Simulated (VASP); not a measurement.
# Si7Ge (Cm) in VASP: further runs

Si7Ge is run at these levels: PBE; tasks: single point.

All numbers are computed with VASP 6.6.1; they aren't measurements. Logs are shortened: lines on timing, memory, paths and dates and some standing lists are left out, and cuts for length are marked.

### Step 1. The cell of the first run

It takes space group Cm (No. 8, monoclinic). The conventional cell has a = 12.803 Å, b = 3.860 Å, c = 6.686 Å, α = 90.00°, β = 100.02°, γ = 90.00°. Ge (site symmetry m) has 4 Si at 2.36 Å within 3.1 Å. Within 3.1 Å of Si (site symmetry m) lie 4 Si at 2.36 Å. Si (site symmetry m) has 4 Si at 2.36 Å within 3.1 Å. Si (site symmetry m) has 4 Si at 2.36 Å within 3.1 Å. Si (site symmetry m) has 3 Si at 2.36 Å and 1 Ge at 2.36 Å within 3.1 Å. Within 3.1 Å of Si (site symmetry m) lie 3 Si at 2.36 Å and 1 Ge at 2.36 Å. Si (site symmetry m) has 2 Si at 2.36 Å and 2 Ge at 2.36 Å within 3.1 Å. Si (site symmetry m) has 4 Si at 2.36 Å within 3.1 Å.

### Step 2. Single point, PBE

INCAR

```
SYSTEM = Si7Ge
PREC = Accurate ; ENCUT = 500
EDIFF = 1E-6 ; ISMEAR = 0
SIGMA = 0.1 ; LREAL = .FALSE.
LASPH = .TRUE. ; NELM = 120
ALGO = Normal ; ISIF = 2
LWAVE = .FALSE. ; LCHARG = .TRUE.
GGA = PE ; LELF = .TRUE.
LVHAR = .TRUE. ; NBANDS = 31
GGA_COMPAT = .FALSE.
```

KPOINTS

```
Automatic mesh
0
G
  6 6 4
  0 0 0
```

POSCAR

```
Si7Ge
1.0
    0.0000000000     -2.7296875000     -2.7296875000
    2.7296875000      5.4593750000     -2.7296875000
    5.4593750000     -2.7296875000      2.7296875000
Ge Si
1 7
Direct
    0.7500000000      0.5000000000      0.2500000000
    0.5000000000      0.0000000000      0.5000000000
    0.2500000000      0.5000000000      0.7500000000
    0.0000000000      0.0000000000      0.0000000000
    0.8125000000      0.6250000000      0.9375000000
    0.5625000000      0.1250000000      0.1875000000
    0.3125000000      0.6250000000      0.4375000000
    0.0625000000      0.1250000000      0.6875000000
```

Potentials or basis: VASP PAW PBE potentials, release 64 (Ge_d, Si).

Command:

```sh
cat potpaw_PBE.64/Ge_d/POTCAR potpaw_PBE.64/Si/POTCAR > POTCAR
mpirun -np 1 vasp_std > vasp.out
```

OUTCAR:

```text
SYSTEM = Si7Ge
   PREC = Accurate
   ENCUT = 500
   EDIFF = 1E-6
   ISMEAR = 0
   LREAL = .FALSE.
   LASPH = .TRUE.
   NELM = 120
   ISIF = 2
   GGA = PE

 ion  position               nearest neighbor table
   1  0.750  0.500  0.250-   7 2.36   5 2.36   6 2.36   7 2.36
   2  0.500  0.000  0.500-   8 2.36   6 2.36   7 2.36   8 2.36
   3  0.250  0.500  0.750-   5 2.36   5 2.36   7 2.36   8 2.36
   4  0.000  0.000  0.000-   6 2.36   5 2.36   6 2.36   8 2.36
   5  0.812  0.625  0.938-   1 2.36   3 2.36   4 2.36   3 2.36
   6  0.562  0.125  0.188-   1 2.36   2 2.36   4 2.36   4 2.36
   7  0.312  0.625  0.438-   1 2.36   2 2.36   3 2.36   1 2.36
   8  0.062  0.125  0.688-   2 2.36   3 2.36   4 2.36   2 2.36

  LATTYP: Found a base centered monoclinic cell.
 ALAT       =    12.8033692694
 B/A-ratio  =     0.3015113446
 C/A-ratio  =     0.5222329679
 COS(beta)  =    -0.1740776560

  Lattice vectors:

 A1 = (   2.7296875000,   2.7296875000,  -5.4593750000)
 A2 = (   2.7296875000,   5.4593750000,  -2.7296875000)
 A3 = (   5.4593750000,  -2.7296875000,   2.7296875000)

Analysis of symmetry for initial positions (statically):
=====================================================================
 Subroutine PRICEL returns:
 Original cell was already a primitive cell.

 Routine SETGRP: Setting up the symmetry group for a
 base centered monoclinic supercell.

 Subroutine GETGRP returns: Found  2 space group operations
 (whereof  2 operations were pure point group operations)
 out of a pool of  4 trial point group operations.

The static configuration has the point symmetry C_1h.

Analysis of symmetry for dynamics (positions and initial velocities):
=====================================================================
 Subroutine PRICEL returns:
 Original cell was already a primitive cell.

 Routine SETGRP: Setting up the symmetry group for a
 base centered monoclinic supercell.

 Subroutine GETGRP returns: Found  2 space group operations
 (whereof  2 operations were pure point group operations)
 out of a pool of  4 trial point group operations.

The dynamic configuration has the point symmetry C_1h.

 Subroutine INISYM returns: Found  2 space group operations
 (whereof  2 operations are pure point group operations),
 and found     1 'primitive' translations

----------------------------------------------------------------------------------------

                                     Primitive cell

  volume of cell :     162.7154

  direct lattice vectors                    reciprocal lattice vectors
     0.000000000 -2.729687500 -2.729687500     0.045792788 -0.137378363 -0.228963938
     2.729687500  5.459375000 -2.729687500     0.091585575  0.091585575 -0.091585575
     5.459375000 -2.729687500  2.729687500     0.137378363 -0.045792788  0.045792788

  length of vectors
     3.860361084  6.686341532  6.686341532     0.270913785  0.158630870  0.151877495

  position of ions in fractional coordinates (direct lattice)
     0.750000000  0.500000000  0.250000000
     0.500000000  0.000000000  0.500000000
     0.250000000  0.500000000  0.750000000
     0.000000000  0.000000000  0.000000000
     0.812500000  0.625000000  0.937500000
     0.562500000  0.125000000  0.187500000
     0.312500000  0.625000000  0.437500000
     0.062500000  0.125000000  0.687500000

  ion indices of the primitive-cell ions
   primitive index   ion index
                 1           1
                 2           2
                 3           3
                 4           4
                 5           5
                 6           6
                 7           7
                 8           8

----------------------------------------------------------------------------------------

 KPOINTS: Automatic mesh

Automatic generation of k-mesh.
 Grid dimensions read from file:
 generate k-points for:    6    6    4

 Generating k-lattice:

  Cartesian coordinates                     Fractional coordinates (reciprocal lattice)
     0.007632131 -0.022896394 -0.038160656     0.166666667  0.000000000  0.000000000
     0.015264263  0.015264263 -0.015264263     0.000000000  0.166666667  0.000000000
     0.034344591 -0.011448197  0.011448197     0.000000000  0.000000000  0.250000000

  Length of vectors
     0.045152298  0.026438478  0.037969374

  Shift w.r.t. Gamma in fractional coordinates (k-lattice)
     0.000000000  0.000000000  0.000000000

 Subroutine IBZKPT returns following result:
 ===========================================

 Found     47 irreducible k-points:

 Following reciprocal coordinates:
            Coordinates               Weight
  0.000000  0.000000  0.000000      1.000000
  0.166667  0.000000 -0.000000      4.000000
  0.333333 -0.000000 -0.000000      4.000000
  0.500000  0.000000 -0.000000      2.000000
  0.000000  0.166667  0.000000      2.000000
  0.166667  0.166667  0.000000      4.000000
[... 16 lines left out ...]
  0.500000  0.166667  0.250000      4.000000
 -0.333333  0.166667  0.250000      4.000000
 [... further k-points ...]
   k-points           NKPTS =     47   k-points in BZ     NKDIM =     47   number of bands    NBANDS=     31
   number of dos      NEDOS =    301   number of ions     NIONS =      8
   total plane-waves  NPLWV =  70000
   dimension x,y,z NGX =    28 NGY =   50 NGZ =   50
   dimension x,y,z NGXF=    56 NGYF=  100 NGZF=  100
   ions per type =               1   7
   NGX,Y,Z   is equivalent  to a cutoff of  12.06, 12.43, 12.43 a.u.
   NGXF,Y,Z  is equivalent  to a cutoff of  24.12, 24.86, 24.86 a.u.
 SYSTEM =  Si7Ge
   PREC   = accura    normal or accurate (medium, high low for compatibility)
   ISTART =      0    job   : 0-new  1-cont  2-samecut
   ICHARG =      2    charge: 1-file 2-atom 10-const
   ISPIN  =      1    spin polarized calculation?
   LNONCOLLINEAR =      F non collinear calculations
   LSORBIT =      F    spin-orbit coupling
   LASPH  =      T    aspherical Exc in radial PAW
   ENCUT  =  500.0 eV  36.75 Ry    6.06 a.u.   7.04 12.19 12.19*2*pi/ulx,y,z
   NELM   =    120;   NELMIN=  2; NELMDL= -5     # of ELM steps
   EDIFF  = 0.1E-05   stopping-criterion for ELM
   LREAL  =      F    real-space projection
   EDIFFG = 0.1E-04   stopping-criterion for IOM
   NSW    =      0    number of steps for IOM
   IBRION =     -1    ionic relax: 0-MD 1-quasi-New 2-CG
   NFREE  =      0    steps in history (QN), initial steepest desc. (CG)
   ISIF   =      2    stress and relaxation
   ISYM   =      2    0-nonsym 1-usesym 2-fastsym
   POTIM  = 0.5000    time-step for ionic-motion
   TEBEG  =    0.0;   TEEND  =   0.0 temperature during run
   PSTRESS=    0.0 pullay stress
   NELECT =      42.0000    total number of electrons
   NUPDOWN=      -1.0000    fix difference up-down
   EMIN   =  10.00;   EMAX   =-10.00  energy-range for DOS
   EFERMI =   0.00;   METHOD = LEGACY
   ISMEAR =     0;   SIGMA  =   0.10  broadening in eV -4-tet -1-fermi 0-gaus
   EFERMI_NEDOS =   21; number of points for ismear=-14 and -15
   IALGO  =     38    algorithm
   IMIX   =      4    mixing-type and parameters
     AMIX     =   0.40;   BMIX     =  1.00
     AMIX_MAG =   1.60;   BMIX_MAG =  1.00
  volume/ion in A,a.u.               =      20.34       137.26
  Fermi-wavevector in a.u.,A,eV,Ry     =   1.042353  1.969762 14.782739  1.086501
  Thomas-Fermi vector in A             =   2.177015
   LORBIT       =      0    0 simple, 1 ext, 2 COOP (PROOUT), +10 PAW based schemes
   GGA     = PE    functional components
   LHFCALC =     F    Hartree Fock is set to
   AEXX    =    0.0000 exact exchange contribution
   IVDW    =     0    specifies the selected vdW correction
   LEPSILON=     F    determine dielectric tensor
   LRPA    =     F    only Hartree local field effects (RPA)
 non-spin polarized calculation
 Gauss-broadening in eV      SIGMA  =   0.10
  energy-cutoff  :      500.00
  volume of cell :      162.72
 maximum number of plane-waves:      4159
   NGX = 15   NGY = 25   NGZ = 25

 number of electron      41.9999995 magnetization

 Free energy of the ion-electron system (eV)
  ---------------------------------------------------
  ext. energy  EPLUGINS =         0.00000000
  ---------------------------------------------------
  free energy    TOTEN  =       -42.36623412 eV

  energy without entropy =      -42.36623406  energy(sigma->0) =      -42.36623409

 E-fermi :   6.0427     XC(G=0):  -9.4840

 val. band max:        5.7185027460   @ k =   0.0000   0.0000   0.0000
 cond. band min:       6.3685827971   @ k =   0.0000  -0.3333   0.2500
 fundamental gap:      0.6500800512
 Fermi energy:         6.0427109296

 k-point     1 :       0.0000    0.0000    0.0000
  band No.  band energies     occupation
      1     -18.4891      2.00000
      2     -18.4862      2.00000
      3     -18.4816      2.00000
      4     -18.4581      2.00000
      5     -18.4542      2.00000
      6      -6.3889      2.00000
[... 23 lines left out ...]
     30       9.1232      0.00000
     31      10.1124      0.00000

 k-point     2 :       0.1667    0.0000   -0.0000
  band No.  band energies     occupation
      1     -18.4871      2.00000
      2     -18.4861      2.00000
      3     -18.4824      2.00000
      4     -18.4574      2.00000
      5     -18.4549      2.00000
      6      -6.1280      2.00000
[... 23 lines left out ...]
     30       9.5093      0.00000
     31      10.2491      0.00000

 k-point     3 :       0.3333   -0.0000   -0.0000
  band No.  band energies     occupation
      1     -18.4860      2.00000
      2     -18.4855      2.00000
      3     -18.4818      2.00000
      4     -18.4563      2.00000
      5     -18.4557      2.00000
      6      -5.3698      2.00000
[... 23 lines left out ...]
     30      10.4541      0.00000
     31      10.6461      0.00000

 k-point     4 :       0.5000    0.0000   -0.0000
  band No.  band energies     occupation
      1     -18.4862      2.00000
      2     -18.4859      2.00000
      3     -18.4802      2.00000
      4     -18.4570      2.00000
      5     -18.4547      2.00000
      6      -4.3790      2.00000
[... 23 lines left out ...]
     30      10.6468      0.00000
     31      10.7257      0.00000

 k-point     5 :       0.0000    0.1667    0.0000
  band No.  band energies     occupation
      1     -18.4891      2.00000
      2     -18.4862      2.00000
      3     -18.4816      2.00000
      4     -18.4581      2.00000
      5     -18.4542      2.00000
      6      -6.3014      2.00000
[... 23 lines left out ...]
     30       9.1756      0.00000
     31       9.4397      0.00000
[... 542 lines left out ...]
     30       9.9608      0.00000
     31      10.1443      0.00000

 k-point    22 :       0.3333    0.1667    0.2500
  band No.  band energies     occupation
      1     -18.4860      2.00000
      2     -18.4855      2.00000
      3     -18.4818      2.00000
      4     -18.4563      2.00000
      5     -18.4557      2.00000
      6      -4.9267      2.00000
[... 23 lines left out ...]
     30       9.8426      0.00000
     31      10.0527      0.00000

 k-point    23 :       0.5000    0.1667    0.2500
  band No.  band energies     occupation
      1     -18.4862      2.00000
      2     -18.4859      2.00000
      3     -18.4803      2.00000
      4     -18.4570      2.00000
      5     -18.4547      2.00000
      6      -4.3315      2.00000
[... 23 lines left out ...]
     30      10.0086      0.00000
     31      11.0715      0.00000

 k-point    24 :      -0.3333    0.1667    0.2500
  band No.  band energies     occupation
      1     -18.4860      2.00000
      2     -18.4855      2.00000
      3     -18.4818      2.00000
      4     -18.4563      2.00000
      5     -18.4557      2.00000
      6      -5.2929      2.00000
[... 23 lines left out ...]
     30      10.3489      0.00000
     31      10.5815      0.00000

 [... further k-points ...]

------------------------ aborting loop because EDIFF is reached ----------------------------------------

  FORCE on cell =-STRESS in cart. coord.  units (eV):
  Direction    XX          YY          ZZ          XY          YZ          ZX
  --------------------------------------------------------------------------------------
  -------------------------------------------------------------------------------------
  Total        1.8969767      2.0351606      2.0351606      0.0027103      0.0871948     -0.0027103
  in kB       18.6785773     20.0392047     20.0392047      0.0266868      0.8585633     -0.0266866
  external PRESSURE =      19.5856622 kB  Pullay stress =       0.0000000 kB

 VOLUME and BASIS-vectors are now :
 -----------------------------------------------------------------------------
  energy-cutoff  :      500.00
  volume of cell :      162.72
      direct lattice vectors                 reciprocal lattice vectors
     0.000000000 -2.729687500 -2.729687500     0.045792788 -0.137378363 -0.228963938
     2.729687500  5.459375000 -2.729687500     0.091585575  0.091585575 -0.091585575
     5.459375000 -2.729687500  2.729687500     0.137378363 -0.045792788  0.045792788

 POSITION                                       TOTAL-FORCE (eV/Angst)
 -----------------------------------------------------------------------------------
      2.72969      0.00000     -2.72969         0.029678      0.003188     -0.003188
      2.72969     -2.72969      0.00000        -0.009988     -0.012123      0.012123
      5.45937      0.00000      0.00000        -0.000383      0.021198     -0.021198
      0.00000      0.00000      0.00000        -0.008902     -0.011312      0.011312
      6.82422     -1.36484     -1.36484        -0.279943      0.275425     -0.275425
      1.36484     -1.36484     -1.36484        -0.277435     -0.276806      0.276806
      4.09453      1.36484     -1.36484         0.548452     -0.002203      0.002203
      4.09453     -1.36484      1.36484        -0.001479      0.002633     -0.002633
 -----------------------------------------------------------------------------------
    total drift:                               -0.000055      0.000104     -0.000107

  FREE ENERGIE OF THE ION-ELECTRON SYSTEM (eV)
  ---------------------------------------------------
  free  energy   TOTEN  =       -42.3662341177 eV

  energy  without entropy=      -42.3662340612  energy(sigma->0) =      -42.36623409
```

It took 2.7 min on 1 thread of Oxide Virtual Turin-like, shared host; peak memory 0.32 GiB.

Results:

```
Free energy            : -42.3662 eV
Pressure               : 2.0 GPa
Largest force          : 0.548 eV/Å
Band gap on the k mesh : 0.65 eV (least direct gap 0.91 eV)
```

Forces in eV/Å, atoms in the order of the input:
```
Ge   0.030  0.003 -0.003
Si  -0.010 -0.012  0.012
Si   0.000  0.021 -0.021
Si  -0.009 -0.011  0.011
Si  -0.280  0.275 -0.275
Si  -0.277 -0.277  0.277
Si   0.548 -0.002  0.002
Si  -0.001  0.003 -0.003
```

Stress tensor (GPa, compression positive):
```
1.87 0.00 0.00
0.00 2.00 0.09
0.00 0.09 2.00
```

Levels at points of the mesh, in eV from the valence-band top:
```tsv
k point	band 18	band 19	band 20	band 21	band 22	band 23	band 24	band 25
(0.00, 0.00, 0.00)	-1.23	0.00	0.00	0.00	1.35	1.46	1.57	2.55
(0.50, 0.00, 0.00)	-2.99	-2.97	-1.96	-1.95	2.33	2.42	2.80	2.92
(0.00, 0.50, 0.00)	-0.82	-0.82	-0.74	-0.74	0.67	0.76	1.35	1.89
(0.00, 0.00, 0.50)	-1.37	-1.32	-1.30	-1.24	1.77	1.85	2.07	2.21
(0.50, 0.00, 0.50)	-2.25	-2.22	-1.23	-1.23	0.67	0.76	1.34	1.46
(0.00, 0.50, 0.50)	-2.26	-2.22	-0.83	-0.77	1.28	1.40	2.56	2.60
```

### Step 3. Single point, PBE

This run uses another cell than the first one, of 20.81 Å³/atom.

INCAR

```
PREC = Accurate
ENCUT = 500
EDIFF = 1E-6
ISMEAR = 0
SIGMA = 0.02
LREAL = False
LASPH = True
NELM = 120
ALGO = Normal
ISIF = 2
LWAVE = False
LCHARG = True
GGA = PE
LELF = True
LVHAR = True
NBANDS = 31
GGA_COMPAT = False
```

KPOINTS

```
regular mesh
0
Gamma
  8 8 4
```

POSCAR

```
Si7Ge
1.0
    0.0000000000     -2.7512608624     -2.7512608624
    2.7499262061      5.5009923776     -2.7497315152
    5.4994303481     -2.7501006095      2.7501006095
Ge Si
1 7
Direct
    0.7499266025      0.4998532050      0.2500181712
    0.5004988105      0.0009976210      0.5016170504
    0.2500991672      0.5001983345      0.7500164109
   -0.0004989996     -0.0009979991     -0.0015731280
    0.8131304433      0.6262608867      0.9328824845
    0.5592784734      0.1185569469      0.1865511213
    0.3142834655      0.6285669311      0.4428839640
    0.0632820371      0.1265640742      0.6876039257
```

Potentials or basis: VASP PAW PBE potentials, release 64 (Ge_d, Si).

Command:

```sh
cat potpaw_PBE.64/Ge_d/POTCAR potpaw_PBE.64/Si/POTCAR > POTCAR
mpirun -np 1 vasp_std > vasp.out
```

Run time: 4.6 min. Hardware: 1 thread of Oxide Virtual Turin-like, shared host; peak memory 0.41 GiB.

The run converged. Its results:

- Free energy: -42.4299 eV
- Pressure: -0.1 GPa
- Band gap on the k mesh: 0.62 eV (least direct gap 0.92 eV)

Forces on the atoms (eV/Å):
```
Ge   0.001  0.001 -0.001
Si  -0.001  0.000  0.000
Si   0.000  0.000  0.000
Si  -0.001  0.000  0.000
Si   0.000 -0.002  0.002
Si   0.002  0.001 -0.001
Si  -0.002 -0.001  0.001
Si   0.002  0.000  0.000
```

Levels at points of the mesh, in eV from the valence-band top:
| k point | band 18 | band 19 | band 20 | band 21 | band 22 | band 23 | band 24 | band 25 |
| --- | --- | --- | --- | --- | --- | --- | --- | --- |
| (0.00, 0.00, 0.00) | -1.22 | -0.02 | -0.01 | 0.00 | 1.25 | 1.42 | 1.59 | 2.52 |
| (0.50, 0.00, 0.00) | -2.93 | -2.90 | -1.96 | -1.87 | 2.31 | 2.39 | 2.77 | 2.90 |
| (0.00, 0.50, 0.00) | -0.87 | -0.87 | -0.69 | -0.65 | 0.68 | 0.77 | 1.28 | 1.76 |
| (0.00, 0.00, 0.50) | -1.39 | -1.33 | -1.22 | -1.21 | 1.71 | 1.84 | 2.04 | 2.26 |
| (0.50, 0.00, 0.50) | -2.25 | -2.14 | -1.22 | -1.21 | 0.67 | 0.78 | 1.26 | 1.42 |
| (0.00, 0.50, 0.50) | -2.26 | -2.14 | -0.89 | -0.69 | 1.25 | 1.42 | 2.47 | 2.49 |

A k mesh can miss the band edges.

### Step 4. Single point, PBE

This run uses another cell than the first one, of 20.81 Å³/atom.

INCAR

```
SYSTEM = Si7Ge
PREC = Accurate
ENCUT = 500
EDIFF = 1E-6
ISMEAR = 0
SIGMA = 0.02
LREAL = .FALSE.
LASPH = .TRUE.
NELM = 120
ALGO = Normal
ISIF = 2
LWAVE = .FALSE.
LCHARG = .TRUE.
GGA = PE
LELF = .TRUE.
LVHAR = .TRUE.
NBANDS = 31
GGA_COMPAT = .FALSE.
```

KPOINTS

```
regular mesh
0
G
  8 8 4
  0 0 0
```

POSCAR is that of step 3.

Command:

```sh
cat potpaw_PBE.64/Ge_d/POTCAR potpaw_PBE.64/Si/POTCAR > POTCAR
mpirun -np 1 vasp_std > vasp.out
```

Wall time 4.3 min (1 thread of Oxide Virtual Turin-like, shared host); peak memory 0.41 GiB.

The run converged. Its results:

```yaml
Free_energy: -42.4299 eV
Pressure: -0.1 GPa
Band_gap_on_the_k_mesh: 0.62 eV (least direct gap 0.92 eV)
```

Forces on the atoms (eV/Å):
```
Ge   0.001  0.001 -0.001
Si  -0.001  0.000  0.000
Si   0.000  0.000  0.000
Si  -0.001  0.000  0.000
Si   0.000 -0.002  0.002
Si   0.002  0.001 -0.001
Si  -0.002 -0.001  0.001
Si   0.002  0.000  0.000
```

Levels at points of the mesh, in eV from the valence-band top:
```csv
k point,band 19,band 20,band 21,band 22,band 23,band 24
"(0.00, 0.00, 0.00)",-0.02,-0.01,0.00,1.25,1.42,1.59
"(0.50, 0.00, 0.00)",-2.90,-1.96,-1.87,2.31,2.39,2.77
"(0.00, 0.50, 0.00)",-0.87,-0.69,-0.65,0.68,0.77,1.28
"(0.00, 0.00, 0.50)",-1.33,-1.22,-1.21,1.71,1.84,2.04
"(0.50, 0.00, 0.50)",-2.14,-1.22,-1.21,0.67,0.78,1.26
"(0.00, 0.50, 0.50)",-2.14,-0.89,-0.69,1.25,1.42,2.47
```

A k mesh can miss the band edges.
